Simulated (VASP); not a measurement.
# KH3 (Pm-3n) in VASP: single point with PBE

Aim: the single point of KH3 with PBE.

All numbers are computed with VASP 6.6.1; they aren't measurements. Logs are shortened: lines on timing, memory, paths and dates and some standing lists are left out, and cuts for length are marked.

### Step 1. The cell of the first run

It takes space group Pm-3n (No. 223, cubic). The conventional cell has a = 4.726 Å, b = 4.726 Å, c = 4.726 Å, α = 90.00°, β = 90.00°, γ = 90.00°. Within 3.5 Å of K (site symmetry m-3) lie 12 H at 2.64 Å. Within 3.1 Å of H (site symmetry -4m2) lie 10 H at 2.36 to 2.89 Å and 4 K at 2.64 Å.

### Step 2. Single point, PBE

INCAR

```
PREC = Accurate
ENCUT = 500
EDIFF = 1E-6
ISMEAR = 0
SIGMA = 0.1
LREAL = F
LASPH = T
NELM = 120
ALGO = Normal
ISIF = 2
LWAVE = F
LCHARG = F
GGA = PE
NBANDS = 22
GGA_COMPAT = F
```

KPOINTS

```
regular mesh
0
Gamma
  8 8 8
```

POSCAR

```
KH3
1.0
    4.7257756611      0.0000000000      0.0000000000
    0.0000000000      4.7257756611      0.0000000000
    0.0000000000      0.0000000000      4.7257756611
K H
2 6
Direct
    0.0000000000      0.0000000000      0.0000000000
    0.5000000000      0.5000000000      0.5000000000
    0.0000000000      0.5000000000      0.2500000000
    0.0000000000      0.5000000000      0.7500000000
    0.2500000000      0.0000000000      0.5000000000
    0.7500000000      0.0000000000      0.5000000000
    0.5000000000      0.7500000000      0.0000000000
    0.5000000000      0.2500000000      0.0000000000
```

Potentials or basis: VASP PAW PBE potentials, release 64 (K_sv, H).

On the command line:

```sh
$ cat potpaw_PBE.64/K_sv/POTCAR potpaw_PBE.64/H/POTCAR > POTCAR
$ mpirun -np 1 vasp_std > vasp.out
```

OUTCAR:

```text
PREC = Accurate
   ENCUT = 500
   EDIFF = 1E-6
   ISMEAR = 0
   LREAL = F
   LASPH = T
   NELM = 120
   ISIF = 2
   GGA = PE

 ion  position               nearest neighbor table
   1  0.000  0.000  0.000-
   2  0.500  0.500  0.500-
   3  0.000  0.500  0.250-
   4  0.000  0.500  0.750-
   5  0.250  0.000  0.500-
   6  0.750  0.000  0.500-
   7  0.500  0.750  0.000-
   8  0.500  0.250  0.000-

  LATTYP: Found a simple cubic cell.
 ALAT       =     4.7257756611

  Lattice vectors:

 A1 = (   4.7257756611,   0.0000000000,   0.0000000000)
 A2 = (   0.0000000000,   4.7257756611,   0.0000000000)
 A3 = (   0.0000000000,   0.0000000000,   4.7257756611)

Analysis of symmetry for initial positions (statically):
=====================================================================
 Subroutine PRICEL returns:
 Original cell was already a primitive cell.

 Routine SETGRP: Setting up the symmetry group for a
 simple cubic supercell.

 Subroutine GETGRP returns: Found 48 space group operations
 (whereof 24 operations were pure point group operations)
 out of a pool of 48 trial point group operations.

The static configuration has the point symmetry T_h .
 The point group associated with its full space group is O_h .

Analysis of symmetry for dynamics (positions and initial velocities):
=====================================================================
 Subroutine PRICEL returns:
 Original cell was already a primitive cell.

 Routine SETGRP: Setting up the symmetry group for a
 simple cubic supercell.

 Subroutine GETGRP returns: Found 48 space group operations
 (whereof 24 operations were pure point group operations)
 out of a pool of 48 trial point group operations.

The dynamic configuration has the point symmetry T_h .
 The point group associated with its full space group is O_h .

 Subroutine INISYM returns: Found 48 space group operations
 (whereof 24 operations are pure point group operations),
 and found     1 'primitive' translations

----------------------------------------------------------------------------------------

                                     Primitive cell

  volume of cell :     105.5405

  direct lattice vectors                    reciprocal lattice vectors
     4.725775661  0.000000000  0.000000000     0.211605474  0.000000000  0.000000000
     0.000000000  4.725775661  0.000000000     0.000000000  0.211605474  0.000000000
     0.000000000  0.000000000  4.725775661     0.000000000  0.000000000  0.211605474

  length of vectors
     4.725775661  4.725775661  4.725775661     0.211605474  0.211605474  0.211605474

  position of ions in fractional coordinates (direct lattice)
     0.000000000  0.000000000  0.000000000
     0.500000000  0.500000000  0.500000000
     0.000000000  0.500000000  0.250000000
     0.000000000  0.500000000  0.750000000
     0.250000000  0.000000000  0.500000000
     0.750000000  0.000000000  0.500000000
     0.500000000  0.750000000  0.000000000
     0.500000000  0.250000000  0.000000000

  ion indices of the primitive-cell ions
   primitive index   ion index
                 1           1
                 2           2
                 3           3
                 4           4
                 5           5
                 6           6
                 7           7
                 8           8

----------------------------------------------------------------------------------------

 KPOINTS: regular mesh

Automatic generation of k-mesh.
 Grid dimensions read from file:
 generate k-points for:    8    8    8

 Generating k-lattice:

  Cartesian coordinates                     Fractional coordinates (reciprocal lattice)
     0.026450684  0.000000000  0.000000000     0.125000000  0.000000000  0.000000000
     0.000000000  0.026450684  0.000000000     0.000000000  0.125000000  0.000000000
     0.000000000  0.000000000  0.026450684     0.000000000  0.000000000  0.125000000

  Length of vectors
     0.026450684  0.026450684  0.026450684

  Shift w.r.t. Gamma in fractional coordinates (k-lattice)
     0.000000000  0.000000000  0.000000000

 Subroutine IBZKPT returns following result:
 ===========================================

 Found     35 irreducible k-points:

 Following reciprocal coordinates:
            Coordinates               Weight
  0.000000  0.000000  0.000000      1.000000
  0.125000  0.000000  0.000000      6.000000
  0.250000  0.000000  0.000000      6.000000
  0.375000  0.000000  0.000000      6.000000
  0.500000  0.000000  0.000000      3.000000
  0.125000  0.125000  0.000000     12.000000
[... 16 lines left out ...]
  0.375000  0.375000  0.125000     24.000000
  0.500000  0.375000  0.125000     24.000000
 [... further k-points ...]
   k-points           NKPTS =     35   k-points in BZ     NKDIM =     35   number of bands    NBANDS=     22
   number of dos      NEDOS =    301   number of ions     NIONS =      8
   total plane-waves  NPLWV =  46656
   dimension x,y,z NGX =    36 NGY =   36 NGZ =   36
   dimension x,y,z NGXF=    72 NGYF=   72 NGZF=   72
   ions per type =               2   6
   NGX,Y,Z   is equivalent  to a cutoff of  12.66, 12.66, 12.66 a.u.
   NGXF,Y,Z  is equivalent  to a cutoff of  25.33, 25.33, 25.33 a.u.
 SYSTEM =  unknown system
   PREC   = accura    normal or accurate (medium, high low for compatibility)
   ISTART =      0    job   : 0-new  1-cont  2-samecut
   ICHARG =      2    charge: 1-file 2-atom 10-const
   ISPIN  =      1    spin polarized calculation?
   LNONCOLLINEAR =      F non collinear calculations
   LSORBIT =      F    spin-orbit coupling
   LASPH  =      T    aspherical Exc in radial PAW
   ENCUT  =  500.0 eV  36.75 Ry    6.06 a.u.   8.62  8.62  8.62*2*pi/ulx,y,z
   NELM   =    120;   NELMIN=  2; NELMDL= -5     # of ELM steps
   EDIFF  = 0.1E-05   stopping-criterion for ELM
   LREAL  =      F    real-space projection
   EDIFFG = 0.1E-04   stopping-criterion for IOM
   NSW    =      0    number of steps for IOM
   IBRION =     -1    ionic relax: 0-MD 1-quasi-New 2-CG
   NFREE  =      0    steps in history (QN), initial steepest desc. (CG)
   ISIF   =      2    stress and relaxation
   ISYM   =      2    0-nonsym 1-usesym 2-fastsym
   POTIM  = 0.5000    time-step for ionic-motion
   TEBEG  =    0.0;   TEEND  =   0.0 temperature during run
   PSTRESS=    0.0 pullay stress
   NELECT =      24.0000    total number of electrons
   NUPDOWN=      -1.0000    fix difference up-down
   EMIN   =  10.00;   EMAX   =-10.00  energy-range for DOS
   EFERMI =   0.00;   METHOD = LEGACY
   ISMEAR =     0;   SIGMA  =   0.10  broadening in eV -4-tet -1-fermi 0-gaus
   EFERMI_NEDOS =   21; number of points for ismear=-14 and -15
   IALGO  =     38    algorithm
   IMIX   =      4    mixing-type and parameters
     AMIX     =   0.40;   BMIX     =  1.00
     AMIX_MAG =   1.60;   BMIX_MAG =  1.00
  volume/ion in A,a.u.               =      13.19        89.03
  Fermi-wavevector in a.u.,A,eV,Ry     =   0.999245  1.888300 13.585299  0.998491
  Thomas-Fermi vector in A             =   2.131523
   LORBIT       =      0    0 simple, 1 ext, 2 COOP (PROOUT), +10 PAW based schemes
   GGA     = PE    functional components
   LHFCALC =     F    Hartree Fock is set to
   AEXX    =    0.0000 exact exchange contribution
   IVDW    =     0    specifies the selected vdW correction
   LEPSILON=     F    determine dielectric tensor
   LRPA    =     F    only Hartree local field effects (RPA)
 non-spin polarized calculation
 Gauss-broadening in eV      SIGMA  =   0.10
  energy-cutoff  :      500.00
  volume of cell :      105.54
 maximum number of plane-waves:      2721
 NGX is ok and might be reduce to    36

 number of electron      23.9999992 magnetization

 Free energy of the ion-electron system (eV)
  ---------------------------------------------------
  ext. energy  EPLUGINS =         0.00000000
  ---------------------------------------------------
  free energy    TOTEN  =       -14.68257916 eV

  energy without entropy =      -14.66652314  energy(sigma->0) =      -14.67455115

 E-fermi :  -1.8019     XC(G=0):  -7.9733

 val. band max:       -1.8334150567   @ k =   0.5000   0.3750   0.2500
 cond. band min:      -1.7997507608   @ k =   0.3750   0.3750   0.2500
 fundamental gap:      0.0336642959
 Fermi energy:        -1.8019317095

 k-point     1 :       0.0000    0.0000    0.0000
  band No.  band energies     occupation
      1     -30.0322      2.00000
      2     -29.9916      2.00000
      3     -13.6549      2.00000
      4     -13.6549      2.00000
      5     -13.6549      2.00000
      6     -13.4728      2.00000
[... 14 lines left out ...]
     21       6.3575      0.00000
     22       6.3575      0.00000

 k-point     2 :       0.1250    0.0000    0.0000
  band No.  band energies     occupation
      1     -30.0303      2.00000
      2     -29.9928      2.00000
      3     -13.6611      2.00000
      4     -13.6470      2.00000
      5     -13.6470      2.00000
      6     -13.4943      2.00000
[... 14 lines left out ...]
     21       6.8343      0.00000
     22       6.8406      0.00000

 k-point     3 :       0.2500    0.0000    0.0000
  band No.  band energies     occupation
      1     -30.0252      2.00000
      2     -29.9965      2.00000
      3     -13.6734      2.00000
      4     -13.6250      2.00000
      5     -13.6250      2.00000
      6     -13.5484      2.00000
[... 14 lines left out ...]
     21       7.6199      0.00000
     22       7.7635      0.00000
[... 476 lines left out ...]
 k-point    23 :       0.3750    0.3750    0.1250
  band No.  band energies     occupation
      1     -30.0108      2.00000
      2     -30.0053      2.00000
      3     -13.7655      2.00000
      4     -13.7488      2.00000
      5     -13.5888      2.00000
      6     -13.5465      2.00000
[... 14 lines left out ...]
     21       7.5980      0.00000
     22       8.0579      0.00000

 k-point    24 :       0.5000    0.3750    0.1250
  band No.  band energies     occupation
      1     -30.0078      2.00000
      2     -30.0078      2.00000
      3     -13.7732      2.00000
      4     -13.7693      2.00000
      5     -13.5653      2.00000
      6     -13.5647      2.00000
[... 14 lines left out ...]
     21       7.7055      0.00000
     22       7.7720      0.00000

 [... further k-points ...]

------------------------ aborting loop because EDIFF is reached ----------------------------------------

  FORCE on cell =-STRESS in cart. coord.  units (eV):
  Direction    XX          YY          ZZ          XY          YZ          ZX
  --------------------------------------------------------------------------------------
  -------------------------------------------------------------------------------------
  Total       -0.0205123     -0.0205123     -0.0205123      0.0000000      0.0000000     -0.0000000
  in kB       -0.3113900     -0.3113900     -0.3113900      0.0000000      0.0000000     -0.0000000
  external PRESSURE =      -0.3113900 kB  Pullay stress =       0.0000000 kB

 VOLUME and BASIS-vectors are now :
 -----------------------------------------------------------------------------
  energy-cutoff  :      500.00
  volume of cell :      105.54
      direct lattice vectors                 reciprocal lattice vectors
     4.725775661  0.000000000  0.000000000     0.211605474  0.000000000  0.000000000
     0.000000000  4.725775661  0.000000000     0.000000000  0.211605474  0.000000000
     0.000000000  0.000000000  4.725775661     0.000000000  0.000000000  0.211605474

 POSITION                                       TOTAL-FORCE (eV/Angst)
 -----------------------------------------------------------------------------------
      0.00000      0.00000      0.00000        -0.000000      0.000000      0.000000
      2.36289      2.36289      2.36289        -0.000000      0.000000      0.000000
      0.00000      2.36289      1.18144        -0.000000      0.000000      0.000000
      0.00000      2.36289      3.54433         0.000000     -0.000000      0.000000
      1.18144      0.00000      2.36289        -0.000000     -0.000000      0.000000
      3.54433      0.00000      2.36289         0.000000      0.000000     -0.000000
      2.36289      3.54433      0.00000        -0.000000     -0.000000     -0.000000
      2.36289      1.18144      0.00000         0.000000      0.000000     -0.000000
 -----------------------------------------------------------------------------------
    total drift:                                0.000000      0.000000      0.000000

  FREE ENERGIE OF THE ION-ELECTRON SYSTEM (eV)
  ---------------------------------------------------
  free  energy   TOTEN  =       -14.6825791556 eV

  energy  without entropy=      -14.6665231387  energy(sigma->0) =      -14.67455115
```

Wall time 71 s (1 thread of Intel Xeon (Emerald Rapids), shared host); peak memory 0.23 GiB.

Results:

- Free energy: -14.6826 eV
- Pressure: 0.0 GPa
- Band gap on the k mesh: zero (bands 12 and 13 overlap by 1.97 eV)

The gap in the log of VASP goes by the Fermi energy; the results here count the filled bands.